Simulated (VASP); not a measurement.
# Nb3B5 (Cmmm) in VASP: notebook

Runs on Nb3B5. Level: PBE. Tasks: single point.

All numbers are computed with VASP 6.6.1; they aren't measurements. Logs are shortened: lines on timing, memory, paths and dates and some standing lists are left out, and cuts for length are marked.

## 1. The cell of the first run

The structure is orthorhombic, space group Cmmm (No. 65). The conventional cell has a = 4.083 Å, b = 5.266 Å, c = 8.645 Å, α = 90.00°, β = 90.00°, γ = 90.00°. Nb (site symmetry mm2) has 6 B at 2.24 to 2.57 Å and 2 Nb at 2.74 to 2.95 Å within 3.0 Å. Nb (site symmetry mmm) has 16 B at 2.04 to 2.74 Å within 2.8 Å. Within 2.3 Å of B (site symmetry m) lie 4 B at 1.66 to 2.26 Å and 1 Nb at 2.24 Å. Within 2.4 Å of B (site symmetry mmm) lie 4 B at 1.83 Å and 2 Nb at 2.04 Å.

The cell was generated, and may not be a known phase.

## 2. Single point, PBE

File INCAR:

```
SYSTEM = Nb3B5
  ALGO = Normal
  EDIFF = 1E-6
  ENCUT = 500
  GGA = PE
  GGA_COMPAT = .FALSE.
  ISIF = 2
  ISMEAR = 0
  LASPH = .TRUE.
  LCHARG = .FALSE.
  LREAL = .FALSE.
  LWAVE = .FALSE.
  NBANDS = 37
  NELM = 120
  PREC = Accurate
  SIGMA = 0.2
```

File KPOINTS:

```
k-points
0
G
  5 5 3
  0 0 0
```

File POSCAR:

```
Nb3B5
1.0
    2.0416289901     -2.6330322770      0.0000000000
    2.0416289901      2.6330322770      0.0000000000
    0.0000000000      0.0000000000      8.6448710663
Nb B
3 5
Direct
    0.5000000000      0.5000000000      0.3414647106
    0.5000000000      0.5000000000      0.6585352894
    0.5000000000      0.5000000000      0.0000000000
    0.1578196744      0.8421803256      0.8116494835
    0.8421803256      0.1578196744      0.8116494835
    0.1578196744      0.8421803256      0.1883505165
    0.8421803256      0.1578196744      0.1883505165
    0.0000000000      0.0000000000      0.0000000000
```

Potentials or basis: VASP PAW PBE potentials, release 64 (Nb_sv, B).

Launch:

```
> cat potpaw_PBE.64/Nb_sv/POTCAR potpaw_PBE.64/B/POTCAR > POTCAR
> mpirun -np 1 vasp_std > vasp.out
```

OUTCAR:

```text
SYSTEM = Nb3B5
   EDIFF = 1E-6
   ENCUT = 500
   GGA = PE
   ISIF = 2
   ISMEAR = 0
   LASPH = .TRUE.
   LREAL = .FALSE.
   NELM = 120
   PREC = Accurate

 ion  position               nearest neighbor table
   1  0.500  0.500  0.341-   6 2.24   7 2.24   6 2.57   7 2.57   6 2.57   7 2.57   2 2.74   3 2.95

   2  0.500  0.500  0.659-   4 2.24   5 2.24   4 2.57   5 2.57   4 2.57   5 2.57   1 2.74   3 2.95

   3  0.500  0.500  0.000-   8 2.04   8 2.04   6 2.43   7 2.43   4 2.43   5 2.43   1 2.95   2 2.95

   4  0.158  0.842  0.812-   5 1.66   8 1.83   2 2.24   3 2.43   2 2.57   2 2.57
   5  0.842  0.158  0.812-   4 1.66   8 1.83   2 2.24   3 2.43   2 2.57   2 2.57
   6  0.158  0.842  0.188-   7 1.66   8 1.83   1 2.24   3 2.43   1 2.57   1 2.57
   7  0.842  0.158  0.188-   6 1.66   8 1.83   1 2.24   3 2.43   1 2.57   1 2.57
   8  0.000  0.000  0.000-   4 1.83   5 1.83   6 1.83   7 1.83   3 2.04   3 2.04

  LATTYP: Found a base centered orthorhombic cell.
 ALAT       =     4.0832579802
 B/A-ratio  =     1.2896722616
 C/A-ratio  =     2.1171503511

  Lattice vectors:

 A1 = (   2.0416289901,  -2.6330322770,   0.0000000000)
 A2 = (   2.0416289901,   2.6330322770,   0.0000000000)
 A3 = (   0.0000000000,   0.0000000000,   8.6448710663)

Analysis of symmetry for initial positions (statically):
=====================================================================
 Subroutine PRICEL returns:
 Original cell was already a primitive cell.

 Routine SETGRP: Setting up the symmetry group for a
 base centered orthorhombic supercell.

 Subroutine GETGRP returns: Found  8 space group operations
 (whereof  8 operations were pure point group operations)
 out of a pool of  8 trial point group operations.

The static configuration has the point symmetry D_2h.

Analysis of symmetry for dynamics (positions and initial velocities):
=====================================================================
 Subroutine PRICEL returns:
 Original cell was already a primitive cell.

 Routine SETGRP: Setting up the symmetry group for a
 base centered orthorhombic supercell.

 Subroutine GETGRP returns: Found  8 space group operations
 (whereof  8 operations were pure point group operations)
 out of a pool of  8 trial point group operations.

The dynamic configuration has the point symmetry D_2h.

 Subroutine INISYM returns: Found  8 space group operations
 (whereof  8 operations are pure point group operations),
 and found     1 'primitive' translations

----------------------------------------------------------------------------------------

                                     Primitive cell

  volume of cell :      92.9440

  direct lattice vectors                    reciprocal lattice vectors
     2.041628990 -2.633032277  0.000000000     0.244902479 -0.189895128  0.000000000
     2.041628990  2.633032277  0.000000000     0.244902479  0.189895128  0.000000000
     0.000000000  0.000000000  8.644871066     0.000000000  0.000000000  0.115675525

  length of vectors
     3.331832515  3.331832515  8.644871066     0.309898989  0.309898989  0.115675525

  position of ions in fractional coordinates (direct lattice)
     0.500000000  0.500000000  0.341464711
     0.500000000  0.500000000  0.658535289
     0.500000000  0.500000000  0.000000000
     0.157819674  0.842180326  0.811649483
     0.842180326  0.157819674  0.811649483
     0.157819674  0.842180326  0.188350517
     0.842180326  0.157819674  0.188350517
     0.000000000  0.000000000  0.000000000

  ion indices of the primitive-cell ions
   primitive index   ion index
                 1           1
                 2           2
                 3           3
                 4           4
                 5           5
                 6           6
                 7           7
                 8           8

----------------------------------------------------------------------------------------

 KPOINTS: k-points

Automatic generation of k-mesh.
 Grid dimensions read from file:
 generate k-points for:    5    5    3

 Generating k-lattice:

  Cartesian coordinates                     Fractional coordinates (reciprocal lattice)
     0.048980496 -0.037979026  0.000000000     0.200000000 -0.000000000  0.000000000
     0.048980496  0.037979026  0.000000000    -0.000000000  0.200000000  0.000000000
     0.000000000  0.000000000  0.038558508     0.000000000  0.000000000  0.333333333

  Length of vectors
     0.061979798  0.061979798  0.038558508

  Shift w.r.t. Gamma in fractional coordinates (k-lattice)
     0.000000000  0.000000000  0.000000000

 Subroutine IBZKPT returns following result:
 ===========================================

 Found     18 irreducible k-points:

 Following reciprocal coordinates:
            Coordinates               Weight
  0.000000  0.000000  0.000000      1.000000
  0.200000 -0.000000  0.000000      4.000000
  0.400000 -0.000000  0.000000      4.000000
  0.200000  0.200000  0.000000      2.000000
  0.400000  0.200000  0.000000      4.000000
 -0.400000  0.200000  0.000000      4.000000
[... 10 lines left out ...]
  0.400000  0.400000  0.333333      4.000000
 -0.400000  0.400000  0.333333      4.000000
   k-points           NKPTS =     18   k-points in BZ     NKDIM =     18   number of bands    NBANDS=     37
   number of dos      NEDOS =    301   number of ions     NIONS =      8
   total plane-waves  NPLWV =  36864
   dimension x,y,z NGX =    24 NGY =   24 NGZ =   64
   dimension x,y,z NGXF=    48 NGYF=   48 NGZF=  128
   ions per type =               3   5
   NGX,Y,Z   is equivalent  to a cutoff of  11.98, 11.98, 12.31 a.u.
   NGXF,Y,Z  is equivalent  to a cutoff of  23.95, 23.95, 24.62 a.u.
 SYSTEM =  Nb3B5
   PREC   = accura    normal or accurate (medium, high low for compatibility)
   ISTART =      0    job   : 0-new  1-cont  2-samecut
   ICHARG =      2    charge: 1-file 2-atom 10-const
   ISPIN  =      1    spin polarized calculation?
   LNONCOLLINEAR =      F non collinear calculations
   LSORBIT =      F    spin-orbit coupling
   LASPH  =      T    aspherical Exc in radial PAW
   ENCUT  =  500.0 eV  36.75 Ry    6.06 a.u.   6.07  6.07 15.76*2*pi/ulx,y,z
   NELM   =    120;   NELMIN=  2; NELMDL= -5     # of ELM steps
   EDIFF  = 0.1E-05   stopping-criterion for ELM
   LREAL  =      F    real-space projection
   EDIFFG = 0.1E-04   stopping-criterion for IOM
   NSW    =      0    number of steps for IOM
   IBRION =     -1    ionic relax: 0-MD 1-quasi-New 2-CG
   NFREE  =      0    steps in history (QN), initial steepest desc. (CG)
   ISIF   =      2    stress and relaxation
   ISYM   =      2    0-nonsym 1-usesym 2-fastsym
   POTIM  = 0.5000    time-step for ionic-motion
   TEBEG  =    0.0;   TEEND  =   0.0 temperature during run
   PSTRESS=    0.0 pullay stress
   NELECT =      54.0000    total number of electrons
   NUPDOWN=      -1.0000    fix difference up-down
   EMIN   =  10.00;   EMAX   =-10.00  energy-range for DOS
   EFERMI =   0.00;   METHOD = LEGACY
   ISMEAR =     0;   SIGMA  =   0.20  broadening in eV -4-tet -1-fermi 0-gaus
   EFERMI_NEDOS =   21; number of points for ismear=-14 and -15
   IALGO  =     38    algorithm
   IMIX   =      4    mixing-type and parameters
     AMIX     =   0.40;   BMIX     =  1.00
     AMIX_MAG =   1.60;   BMIX_MAG =  1.00
  volume/ion in A,a.u.               =      11.62        78.40
  Fermi-wavevector in a.u.,A,eV,Ry     =   1.366047  2.581454 25.389612  1.866084
  Thomas-Fermi vector in A             =   2.492222
   LORBIT       =      0    0 simple, 1 ext, 2 COOP (PROOUT), +10 PAW based schemes
   GGA     = PE    functional components
   LHFCALC =     F    Hartree Fock is set to
   AEXX    =    0.0000 exact exchange contribution
   IVDW    =     0    specifies the selected vdW correction
   LEPSILON=     F    determine dielectric tensor
   LRPA    =     F    only Hartree local field effects (RPA)
 non-spin polarized calculation
 Gauss-broadening in eV      SIGMA  =   0.20
  energy-cutoff  :      500.00
  volume of cell :       92.94
 maximum number of plane-waves:      2390
   NGX = 13   NGY = 13   NGZ = 31

 number of electron      53.9999997 magnetization

 Free energy of the ion-electron system (eV)
  ---------------------------------------------------
  ext. energy  EPLUGINS =         0.00000000
  ---------------------------------------------------
  free energy    TOTEN  =       -62.32570325 eV

  energy without entropy =      -62.23735489  energy(sigma->0) =      -62.28152907

 E-fermi :   9.3499     XC(G=0): -11.9625

 val. band max:        9.3423286618   @ k =   0.4000   0.2000   0.3333
 cond. band min:       9.3658724479   @ k =   0.4000   0.2000   0.0000
 fundamental gap:      0.0235437861
 Fermi energy:         9.3499318415

 k-point     1 :       0.0000    0.0000    0.0000
  band No.  band energies     occupation
      1     -45.9584      2.00000
      2     -45.5171      2.00000
      3     -45.4363      2.00000
      4     -22.3338      2.00000
      5     -22.1427      2.00000
      6     -21.9235      2.00000
[... 29 lines left out ...]
     36      12.4987      0.00000
     37      12.5890      0.00000

 k-point     2 :       0.2000   -0.0000    0.0000
  band No.  band energies     occupation
      1     -45.9518      2.00000
      2     -45.5108      2.00000
      3     -45.4301      2.00000
      4     -22.3786      2.00000
      5     -22.1259      2.00000
      6     -21.9723      2.00000
[... 29 lines left out ...]
     36      12.9751      0.00000
     37      13.2759      0.00000

 k-point     3 :       0.4000   -0.0000    0.0000
  band No.  band energies     occupation
      1     -45.9411      2.00000
      2     -45.5005      2.00000
      3     -45.4201      2.00000
      4     -22.4806      2.00000
      5     -22.0982      2.00000
      6     -22.0169      2.00000
[... 29 lines left out ...]
     36      13.1310      0.00000
     37      13.7364      0.00000

 k-point     4 :       0.2000    0.2000    0.0000
  band No.  band energies     occupation
      1     -45.9453      2.00000
      2     -45.5042      2.00000
      3     -45.4237      2.00000
      4     -22.4118      2.00000
      5     -22.1073      2.00000
      6     -22.0350      2.00000
[... 29 lines left out ...]
     36      13.2118      0.00000
     37      13.6781      0.00000
[... 443 lines left out ...]
      1     -45.9447      2.00000
      2     -45.5064      2.00000
      3     -45.4235      2.00000
      4     -22.3929      2.00000
      5     -22.2085      2.00000
      6     -22.0414      2.00000
[... 29 lines left out ...]
     36      13.1096      0.00000
     37      13.9995      0.00000

 k-point    17 :       0.4000    0.4000    0.3333
  band No.  band energies     occupation
      1     -45.9229      2.00000
      2     -45.4866      2.00000
      3     -45.4043      2.00000
      4     -22.4941      2.00000
      5     -22.2221      2.00000
      6     -22.1584      2.00000
[... 29 lines left out ...]
     36      13.9101      0.00000
     37      14.2611      0.00000

 k-point    18 :      -0.4000    0.4000    0.3333
  band No.  band energies     occupation
      1     -45.9227      2.00000
      2     -45.4870      2.00000
      3     -45.4046      2.00000
      4     -22.4872      2.00000
      5     -22.2244      2.00000
      6     -22.1612      2.00000
[... 29 lines left out ...]
     36      13.3939      0.00000
     37      14.3948      0.00000

------------------------ aborting loop because EDIFF is reached ----------------------------------------

  FORCE on cell =-STRESS in cart. coord.  units (eV):
  Direction    XX          YY          ZZ          XY          YZ          ZX
  --------------------------------------------------------------------------------------
  -------------------------------------------------------------------------------------
  Total       -0.5812359      0.0692982      0.2408128     -0.0000000      0.0000000      0.0000000
  in kB      -10.0193948      1.1945687      4.1511521     -0.0000000      0.0000000      0.0000000
  external PRESSURE =      -1.5578913 kB  Pullay stress =       0.0000000 kB

 VOLUME and BASIS-vectors are now :
 -----------------------------------------------------------------------------
  energy-cutoff  :      500.00
  volume of cell :       92.94
      direct lattice vectors                 reciprocal lattice vectors
     2.041628990 -2.633032277  0.000000000     0.244902479 -0.189895128  0.000000000
     2.041628990  2.633032277  0.000000000     0.244902479  0.189895128  0.000000000
     0.000000000  0.000000000  8.644871066     0.000000000  0.000000000  0.115675525

 POSITION                                       TOTAL-FORCE (eV/Angst)
 -----------------------------------------------------------------------------------
      2.04163      0.00000      2.95192         0.000000      0.000000     -0.093273
      2.04163      0.00000      5.69295        -0.000000      0.000000      0.093273
      2.04163      0.00000      0.00000         0.000000      0.000000      0.000000
      2.04163      1.80194      7.01661        -0.000000     -0.004912     -0.013860
      2.04163     -1.80194      7.01661        -0.000000      0.004912     -0.013860
      2.04163      1.80194      1.62827        -0.000000     -0.004912      0.013860
      2.04163     -1.80194      1.62827        -0.000000      0.004912      0.013860
      0.00000      0.00000      0.00000        -0.000000      0.000000      0.000000
 -----------------------------------------------------------------------------------
    total drift:                               -0.000000     -0.000000     -0.000000

  FREE ENERGIE OF THE ION-ELECTRON SYSTEM (eV)
  ---------------------------------------------------
  free  energy   TOTEN  =       -62.3257032534 eV

  energy  without entropy=      -62.2373548856  energy(sigma->0) =      -62.28152907
```

Wall time 45 s (1 thread of Intel Xeon 8481C, shared host); peak memory 0.2 GiB.

What came out:

```yaml
Free_energy: -62.3257 eV
Pressure: -0.2 GPa
Largest_force: 0.093 eV/Å
Band_gap_on_the_k_mesh: zero (bands 27 and 28 overlap by 1.48 eV)
```

Forces in eV/Å, atoms in the order of the input:
```
Nb   0.000  0.000 -0.093
Nb   0.000  0.000  0.093
Nb   0.000  0.000  0.000
B    0.000 -0.005 -0.014
B    0.000  0.005 -0.014
B    0.000 -0.005  0.014
B    0.000  0.005  0.014
B    0.000  0.000  0.000
```

Caveat: the k points lie up to 0.39 Å⁻¹ apart, too coarse for converged energies and pressures of a metal.

## 3. Single point, PBE

This run uses another cell than the first one, of 10.79 Å³/atom.

File INCAR:

```
SYSTEM = Nb3B5
PREC = Accurate
ENCUT = 500
EDIFF = 1E-6
ISMEAR = 0
SIGMA = 0.2
LREAL = .FALSE.
LASPH = .TRUE.
NELM = 120
ALGO = Normal
ISIF = 2
LWAVE = .FALSE.
LCHARG = .TRUE.
GGA = PE
LELF = .TRUE.
LVHAR = .TRUE.
NBANDS = 37
GGA_COMPAT = .FALSE.
```

File KPOINTS:

```
Automatic mesh
0
G
  4 4 5
  0 0 0
```

File POSCAR:

```
Nb3B5
1.0
    3.3724459070     -3.8077908468      0.0000000000
    3.3724459070      3.8077908468      0.0000000000
    0.0000000000      0.0000000000      3.3604408173
Nb B
3 5
Direct
    0.5000000000      0.5000000000      0.0000000000
    0.7977902910      0.2022097090      0.5000000000
    0.2022097090      0.7977902910      0.5000000000
    0.0000000000      0.0000000000      0.0000000000
    0.0000000000      0.5000000000      0.0000000000
    0.5000000000      0.0000000000      0.0000000000
    0.2704054633      0.2704054633      0.5000000000
    0.7295945367      0.7295945367      0.5000000000
```

Potentials or basis: VASP PAW PBE potentials, release 64 (Nb_sv, B).

Launch:

```
> cat potpaw_PBE.64/Nb_sv/POTCAR potpaw_PBE.64/B/POTCAR > POTCAR
> mpirun -np 1 vasp_std > vasp.out
```

It took 67 s on 1 thread of Intel Xeon 8481C, shared host; peak memory 0.22 GiB.

It converged, with:

| Property | Result |
| --- | --- |
| Free energy | -61.9066 eV |
| Pressure | 0.0 GPa |
| Largest force | 0.016 eV/Å |
| Band gap on the k mesh | zero (bands 27 and 28 overlap by 0.36 eV) |

Forces on the atoms (eV/Å):
```
Nb   0.000  0.000  0.000
Nb   0.000 -0.015  0.000
Nb   0.000  0.015  0.000
B    0.000  0.000  0.000
B    0.000  0.000  0.000
B    0.000  0.000  0.000
B   -0.016  0.000  0.000
B    0.016  0.000  0.000
```

Stress tensor (GPa, compression positive):
```
-0.04  0.00  0.00
 0.00  0.29  0.00
 0.00  0.00 -0.17
```

Levels at points of the mesh, in eV from the Fermi level:
```tsv
k point	band 25	band 26	band 27	band 28	band 29	band 30
(0.00, 0.00, 0.00)	-1.32	-0.83	-0.42	0.70	0.70	0.91
(0.50, 0.00, 0.00)	-0.28	-0.14	0.04	0.35	0.64	0.84
(0.50, 0.50, 0.00)	-0.99	-0.85	0.03	0.05	0.70	0.80
```

Caveat: the k points lie up to 0.37 Å⁻¹ apart.

The gap in the log of VASP goes by the Fermi energy; the results here count the filled bands.